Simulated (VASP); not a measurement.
# Te (P1) in VASP: notebook

The runs below take Te through single point, with PBEsol, r2SCAN.

Program: VASP 6.6.1. These are calculated values, not measurements. Logs are shortened: lines on timing, memory, paths and dates and some standing lists are left out, and cuts for length are marked.

**1. The cell of the first run**

The typed cell holds 12 atoms: a = 8.943 Å, b = 8.943 Å, c = 5.949 Å, α = 90.00°, β = 90.00°, γ = 120.00°.

**2. Single point, PBEsol**

INCAR reads:

```
SYSTEM = Te
PREC = Accurate
ENCUT = 520
EDIFF = 1E-6
ISMEAR = -1
SIGMA = 0.19
LREAL = .FALSE.
LASPH = .TRUE.
NELM = 100
ALGO = Normal
ISIF = 2
LWAVE = .FALSE.
LCHARG = .FALSE.
GGA = PS
NBANDS = 48
```

KPOINTS reads:

```
regular mesh
0
G
  3 3 2
  0 0 0
```

POSCAR reads:

```
Te
1.0
    8.9425154540      0.0000000000      0.0000000000
   -4.4712577270      7.7444455569      0.0000000000
    0.0000000000      0.0000000000      5.9487470213
Te
12
Direct
    0.1389950585      0.0040564557      0.3400033642
   -0.0006442812      0.1248249462      0.6696872443
    0.3713814058      0.3675410950      0.0014981306
    0.1292756072      0.5004793399      0.3467402451
    0.0185975219      0.6421630785      0.6653100200
    0.3527479678      0.8684737920     -0.0166162722
    0.6360357757      0.0045176895      0.3361857535
    0.5074099318      0.1388911565      0.6657960047
    0.8703239536      0.3684541365     -0.0052510218
    0.6337003690      0.5037800281      0.3339494843
    0.4957514927      0.6266978009      0.6537040466
    0.8544315495      0.8569614121     -0.0031626828
```

Potentials or basis: VASP PAW PBE potentials, release 64 (Te).

Command:

```sh
$ cat potpaw_PBE.64/Te/POTCAR > POTCAR
$ mpirun -np 1 vasp_std > vasp.out
```

OUTCAR:

```text
SYSTEM = Te
   PREC = Accurate
   ENCUT = 520
   EDIFF = 1E-6
   ISMEAR = -1
   LREAL = .FALSE.
   LASPH = .TRUE.
   NELM = 100
   ISIF = 2
   GGA = PS

 ion  position               nearest neighbor table
   1  0.139  0.004  0.340-   2 2.81  12 3.00   5 3.45   6 3.46   8 3.48   3 3.49
   2  0.999  0.125  0.670-   1 2.81  12 2.85   7 3.49   9 3.51   4 3.52   3 3.53
   3  0.371  0.368  0.001-  10 2.84  11 2.88   8 3.48   1 3.49   2 3.53   4 3.59
   4  0.129  0.500  0.347-   5 2.73   9 2.90  11 3.41   2 3.52   3 3.59   6 3.59
   5  0.019  0.642  0.665-   4 2.73   9 2.89   6 3.25   1 3.45  12 3.54  10 3.61
   6  0.353  0.868  0.983-   8 2.83   7 3.04   5 3.25   1 3.46   4 3.59  11 3.59
   7  0.636  0.005  0.336-   8 2.83   6 3.04   2 3.49  12 3.49   9 3.51  11 3.51
   8  0.507  0.139  0.666-   6 2.83   7 2.83   9 3.45   1 3.48  10 3.48   3 3.48
   9  0.870  0.368  0.995-   5 2.89   4 2.90   8 3.45   7 3.51   2 3.51  10 3.55
  10  0.634  0.504  0.334-  11 2.78   3 2.84  12 3.41   8 3.48   9 3.55   5 3.61
  11  0.496  0.627  0.654-  10 2.78   3 2.88   4 3.41  12 3.48   7 3.51   6 3.59
  12  0.854  0.857  0.997-   2 2.85   1 3.00  10 3.41  11 3.48   7 3.49   5 3.54

  LATTYP: Found a hexagonal cell.
 ALAT       =     8.9425154540
 C/A-ratio  =     0.6652207706

  Lattice vectors:

 A1 = (   8.9425154540,   0.0000000000,   0.0000000000)
 A2 = (  -4.4712577270,   7.7444455569,   0.0000000000)
 A3 = (   0.0000000000,   0.0000000000,   5.9487470213)

Analysis of symmetry for initial positions (statically):
=====================================================================
 Subroutine PRICEL returns:
 Original cell was already a primitive cell.

 Routine SETGRP: Setting up the symmetry group for a
 hexagonal supercell.

 Subroutine GETGRP returns: Found  1 space group operations
 (whereof  1 operations were pure point group operations)
 out of a pool of 24 trial point group operations.

The static configuration has the point symmetry C_1 .

Analysis of symmetry for dynamics (positions and initial velocities):
=====================================================================
 Subroutine PRICEL returns:
 Original cell was already a primitive cell.

 Routine SETGRP: Setting up the symmetry group for a
 hexagonal supercell.

 Subroutine GETGRP returns: Found  1 space group operations
 (whereof  1 operations were pure point group operations)
 out of a pool of 24 trial point group operations.

The dynamic configuration has the point symmetry C_1 .

 Subroutine INISYM returns: Found  1 space group operations
 (whereof  1 operations are pure point group operations),
 and found     1 'primitive' translations

----------------------------------------------------------------------------------------

                                     Primitive cell

  volume of cell :     411.9794

  direct lattice vectors                    reciprocal lattice vectors
     8.942515454  0.000000000  0.000000000     0.111825359  0.064562401  0.000000000
    -4.471257727  7.744445557  0.000000000     0.000000000  0.129124802  0.000000000
     0.000000000  0.000000000  5.948747021     0.000000000  0.000000000  0.168102627

  length of vectors
     8.942515454  8.942515454  5.948747021     0.129124802  0.129124802  0.168102627

  position of ions in fractional coordinates (direct lattice)
     0.138995059  0.004056456  0.340003364
     0.999355719  0.124824946  0.669687244
     0.371381406  0.367541095  0.001498131
     0.129275607  0.500479340  0.346740245
     0.018597522  0.642163078  0.665310020
     0.352747968  0.868473792  0.983383728
     0.636035776  0.004517689  0.336185753
     0.507409932  0.138891157  0.665796005
     0.870323954  0.368454136  0.994748978
     0.633700369  0.503780028  0.333949484
     0.495751493  0.626697801  0.653704047
     0.854431549  0.856961412  0.996837317

  ion indices of the primitive-cell ions
   primitive index   ion index
                 1           1
                 2           2
                 3           3
                 4           4
                 5           5
                 6           6
                 7           7
                 8           8
                 9           9
                10          10
                11          11
                12          12

----------------------------------------------------------------------------------------

 KPOINTS: regular mesh

Automatic generation of k-mesh.
 Grid dimensions read from file:
 generate k-points for:    3    3    2

 Generating k-lattice:

  Cartesian coordinates                     Fractional coordinates (reciprocal lattice)
     0.037275120  0.021520800  0.000000000     0.333333333 -0.000000000  0.000000000
     0.000000000  0.043041601  0.000000000     0.000000000  0.333333333  0.000000000
     0.000000000  0.000000000  0.084051313     0.000000000  0.000000000  0.500000000

  Length of vectors
     0.043041601  0.043041601  0.084051313

  Shift w.r.t. Gamma in fractional coordinates (k-lattice)
     0.000000000  0.000000000  0.000000000

 Subroutine IBZKPT returns following result:
 ===========================================

 Found     10 irreducible k-points:

 Following reciprocal coordinates:
            Coordinates               Weight
  0.000000  0.000000  0.000000      1.000000
  0.333333  0.000000  0.000000      2.000000
  0.000000  0.333333  0.000000      2.000000
 -0.333333  0.333333  0.000000      2.000000
  0.333333  0.333333  0.000000      2.000000
  0.000000  0.000000  0.500000      1.000000
  0.333333  0.000000  0.500000      2.000000
  0.000000  0.333333  0.500000      2.000000
 -0.333333  0.333333  0.500000      2.000000
  0.333333  0.333333  0.500000      2.000000
   k-points           NKPTS =     10   k-points in BZ     NKDIM =     10   number of bands    NBANDS=     48
   number of dos      NEDOS =    301   number of ions     NIONS =     12
   total plane-waves  NPLWV = 235200
   dimension x,y,z NGX =    70 NGY =   70 NGZ =   48
   dimension x,y,z NGXF=   140 NGYF=  140 NGZF=   96
   ions per type =              12
   NGX,Y,Z   is equivalent  to a cutoff of  13.01, 13.01, 13.41 a.u.
   NGXF,Y,Z  is equivalent  to a cutoff of  26.03, 26.03, 26.83 a.u.
 SYSTEM =  Te
   PREC   = accura    normal or accurate (medium, high low for compatibility)
   ISTART =      0    job   : 0-new  1-cont  2-samecut
   ICHARG =      2    charge: 1-file 2-atom 10-const
   ISPIN  =      1    spin polarized calculation?
   LNONCOLLINEAR =      F non collinear calculations
   LSORBIT =      F    spin-orbit coupling
   LASPH  =      T    aspherical Exc in radial PAW
   ENCUT  =  520.0 eV  38.22 Ry    6.18 a.u.  16.63 16.63 11.06*2*pi/ulx,y,z
   NELM   =    100;   NELMIN=  2; NELMDL= -5     # of ELM steps
   EDIFF  = 0.1E-05   stopping-criterion for ELM
   LREAL  =      F    real-space projection
   EDIFFG = 0.1E-04   stopping-criterion for IOM
   NSW    =      0    number of steps for IOM
   IBRION =     -1    ionic relax: 0-MD 1-quasi-New 2-CG
   NFREE  =      0    steps in history (QN), initial steepest desc. (CG)
   ISIF   =      2    stress and relaxation
   ISYM   =      2    0-nonsym 1-usesym 2-fastsym
   POTIM  = 0.5000    time-step for ionic-motion
   TEBEG  =    0.0;   TEEND  =   0.0 temperature during run
   PSTRESS=    0.0 pullay stress
   NELECT =      72.0000    total number of electrons
   NUPDOWN=      -1.0000    fix difference up-down
   EMIN   =  10.00;   EMAX   =-10.00  energy-range for DOS
   EFERMI =   0.00;   METHOD = LEGACY
   ISMEAR =    -1;   SIGMA  =   0.19  broadening in eV -4-tet -1-fermi 0-gaus
   EFERMI_NEDOS =   21; number of points for ismear=-14 and -15
   IALGO  =     38    algorithm
   IMIX   =      4    mixing-type and parameters
     AMIX     =   0.40;   BMIX     =  1.00
     AMIX_MAG =   1.60;   BMIX_MAG =  1.00
  volume/ion in A,a.u.               =      34.33       231.68
  Fermi-wavevector in a.u.,A,eV,Ry     =   0.915294  1.729654 11.398452  0.837763
  Thomas-Fermi vector in A             =   2.040019
   LORBIT       =      0    0 simple, 1 ext, 2 COOP (PROOUT), +10 PAW based schemes
   GGA     = PS    functional components
   LHFCALC =     F    Hartree Fock is set to
   AEXX    =    0.0000 exact exchange contribution
   IVDW    =     0    specifies the selected vdW correction
   LEPSILON=     F    determine dielectric tensor
   LRPA    =     F    only Hartree local field effects (RPA)
 non-spin polarized calculation
  energy-cutoff  :      520.00
  volume of cell :      411.98
 maximum number of plane-waves:     11194
 NGX is ok and might be reduce to    70

 number of electron      71.9999999 magnetization

 Free energy of the ion-electron system (eV)
  ---------------------------------------------------
  ext. energy  EPLUGINS =         0.00000000
  ---------------------------------------------------
  free energy    TOTEN  =       -42.03103051 eV

  energy without entropy =      -41.66202739  energy(sigma->0) =      -41.84652895

 E-fermi :   5.7855     XC(G=0):  -9.1719

 val. band max:        5.6905911292   @ k =   0.3333   0.3333   0.5000
 cond. band min:       5.8063663429   @ k =   0.3333   0.3333   0.5000
 fundamental gap:      0.1157752136
 Fermi energy:         5.7854857325

 k-point     1 :       0.0000    0.0000    0.0000
  band No.  band energies     occupation
      1      -7.9568      2.00000
      2      -7.0882      2.00000
      3      -6.9175      2.00000
      4      -6.8072      2.00000
      5      -5.4740      2.00000
      6      -5.3602      2.00000
[... 40 lines left out ...]
     47       8.6467      0.00000
     48       8.7115      0.00000
[... 457 lines left out ...]
     47       7.9881      0.00002
     48       8.1322      0.00001

------------------------ aborting loop because EDIFF is reached ----------------------------------------

  FORCE on cell =-STRESS in cart. coord.  units (eV):
  Direction    XX          YY          ZZ          XY          YZ          ZX
  --------------------------------------------------------------------------------------
  -------------------------------------------------------------------------------------
  Total       -2.4191264     -2.8281729     -0.8636894     -1.3591195      0.5071772     -2.4200821
  in kB       -9.4079199    -10.9986911     -3.3588658     -5.2855807      1.9723989     -9.4116366
  external PRESSURE =      -7.9218256 kB  Pullay stress =       0.0000000 kB

 VOLUME and BASIS-vectors are now :
 -----------------------------------------------------------------------------
  energy-cutoff  :      520.00
  volume of cell :      411.98
      direct lattice vectors                 reciprocal lattice vectors
     8.942515454  0.000000000  0.000000000     0.111825359  0.064562401  0.000000000
    -4.471257727  7.744445557  0.000000000     0.000000000  0.129124802  0.000000000
     0.000000000  0.000000000  5.948747021     0.000000000  0.000000000  0.168102627

 POSITION                                       TOTAL-FORCE (eV/Angst)
 -----------------------------------------------------------------------------------
      1.22483      0.03142      2.02259        -0.005358     -0.169483     -0.264065
      8.37863      0.96670      3.98380        -0.117016      0.205337      0.086867
      1.67771      2.84640      0.00891        -0.263344     -0.242692     -0.162283
     -1.08172      3.87594      2.06267         0.614159     -0.173635     -0.659517
     -2.70497      4.97320      3.95776        -0.712136      0.176131      0.363612
     -0.72872      6.72585      5.84990         0.416162     -0.035843      0.488508
      5.66756      0.03499      1.99988        -0.057729     -0.123393     -0.337614
      3.91650      1.07563      3.96065        -0.185885      0.108915     -0.113392
      6.13543      2.85347      5.91751        -0.128630     -0.107441      0.165254
      3.41434      3.90150      1.98658         0.474290     -0.073711     -0.154568
      1.63114      4.85343      3.88872        -0.221720      0.359555      0.420578
      3.80907      6.63669      5.92993         0.187205      0.076258      0.166622
 -----------------------------------------------------------------------------------
    total drift:                                0.000005      0.000179      0.000021

  FREE ENERGIE OF THE ION-ELECTRON SYSTEM (eV)
  ---------------------------------------------------
  free  energy   TOTEN  =       -42.0310305145 eV

  energy  without entropy=      -41.6620273891  energy(sigma->0) =      -41.84652895
```

Run time: 5 min. Hardware: 1 thread of Intel Xeon 6975P-C (Granite Rapids), shared host; peak memory 0.56 GiB.

Results:

| Item | Value |
| --- | --- |
| Free energy | -42.0310 eV |
| Pressure | -0.8 GPa |
| Largest force | 0.918 eV/Å |
| Band gap on the k mesh | 0.12 eV |

Forces in eV/Å, atoms in the order of the input:
```
Te  -0.005 -0.169 -0.264
Te  -0.117  0.205  0.087
Te  -0.263 -0.243 -0.162
Te   0.614 -0.174 -0.660
Te  -0.712  0.176  0.364
Te   0.416 -0.036  0.489
Te  -0.058 -0.123 -0.338
Te  -0.186  0.109 -0.113
Te  -0.129 -0.107  0.165
Te   0.474 -0.074 -0.155
Te  -0.222  0.360  0.421
Te   0.187  0.076  0.167
```

Caveat: the k points lie up to 0.53 Å⁻¹ apart; the atoms stand as in a frame of molecular dynamics; the PAW data sets were made with another functional, which shifts forces and pressure a little; spin-orbit coupling is left out, which moves the levels of the heavy elements. A k mesh can miss the band edges.

**3. Single point, r2SCAN**

This run uses another cell than the first one, of 34.26 Å³/atom.

POSCAR reads:

```
Te
1.0
    8.9364940000      0.0000000000      0.0000000000
   -4.4682470000      7.7392310000      0.0000000000
    0.0000000000      0.0000000000      5.9447410000
Te
12
Direct
    0.1337502234      0.0016380180      0.3325795018
   -0.0065210550      0.1218447931      0.6701911824
    0.3676294359      0.3657228993     -0.0048227501
    0.1337396197      0.5054508646      0.3314556513
    0.0099251821      0.6307174447      0.6736712331
    0.3769893414      0.8747242459     -0.0002969011
    0.6268113525     -0.0045004471      0.3285253302
    0.4991199697      0.1308093789      0.6681766287
    0.8669626399      0.3740029210      0.0029066027
    0.6421579066      0.5059770150      0.3349182075
    0.4995966959      0.6351868810      0.6630887704
    0.8648039041      0.8667985230      0.0002836120
```

INCAR.step1 reads:

```
SYSTEM = Te
ALGO = Normal
EDIFF = 1E-4
ENCUT = 520
GGA = PE
ISMEAR = -1
LASPH = .True.
LCHARG = .False.
LREAL = .False.
LWAVE = .True.
NBANDS = 48
NELM = 80
PREC = Accurate
SIGMA = 0.112
```

INCAR.step2 reads:

```
SYSTEM = Te
ALGO = Normal
EDIFF = 1E-7
ENCUT = 520
ISIF = 2
ISMEAR = -1
ISTART = 1
LASPH = .True.
LCHARG = .False.
LMIXTAU = .True.
LREAL = .False.
LWAVE = .False.
METAGGA = R2SCAN
NBANDS = 48
NELM = 80
PREC = Accurate
SIGMA = 0.112
```

KPOINTS reads:

```
k-points
0
Gamma
  3 3 2
  0 0 0
```

Potentials or basis: VASP PAW PBE potentials, release 64 (Te).

Command:

```sh
$ cat potpaw_PBE.64/Te/POTCAR > POTCAR
$ cp INCAR.step1 INCAR
$ mpirun -np 1 vasp_std > vasp.out
$ cp INCAR.step2 INCAR
$ mpirun -np 1 vasp_std > vasp.out
```

Run time: 28 min. Hardware: 1 thread of Intel Xeon 6975P-C (Granite Rapids), shared host; peak memory 0.62 GiB.

It converged, with:

- Free energy: -304.8120 eV
- Pressure: 1.4 GPa
- Largest force: 0.612 eV/Å
- Band gap on the k mesh: 0.31 eV

Forces in eV/Å, atoms in the order of the input:
```
Te  -0.068 -0.075  0.014
Te   0.055  0.335 -0.160
Te   0.155  0.287  0.125
Te   0.247 -0.206 -0.004
Te  -0.357  0.292 -0.178
Te  -0.425 -0.397 -0.135
Te   0.383  0.286  0.383
Te  -0.020  0.268 -0.215
Te   0.099 -0.229  0.084
Te  -0.372 -0.120 -0.089
Te   0.177 -0.255  0.045
Te   0.127 -0.185  0.130
```

Stress tensor (GPa, compression positive):
```
 0.92 -0.04  0.02
-0.04  1.35 -0.35
 0.02 -0.35  1.82
```

Levels at points of the mesh, in eV from the valence-band top:
| k point | band 34 | band 35 | band 36 | band 37 | band 38 | band 39 |
| --- | --- | --- | --- | --- | --- | --- |
| (0.00, 0.00, 0.00) | -0.91 | -0.86 | -0.77 | 1.00 | 1.06 | 1.08 |
| (0.00, 0.00, 0.50) | -0.28 | -0.23 | -0.14 | 0.62 | 0.76 | 0.81 |

Caveat: the k points lie up to 0.53 Å⁻¹ apart; the atoms stand as in a frame of molecular dynamics; the PAW data sets were made with another functional, which shifts forces and pressure a little; spin-orbit coupling is left out, which moves the levels of the heavy elements. A k mesh can miss the band edges.
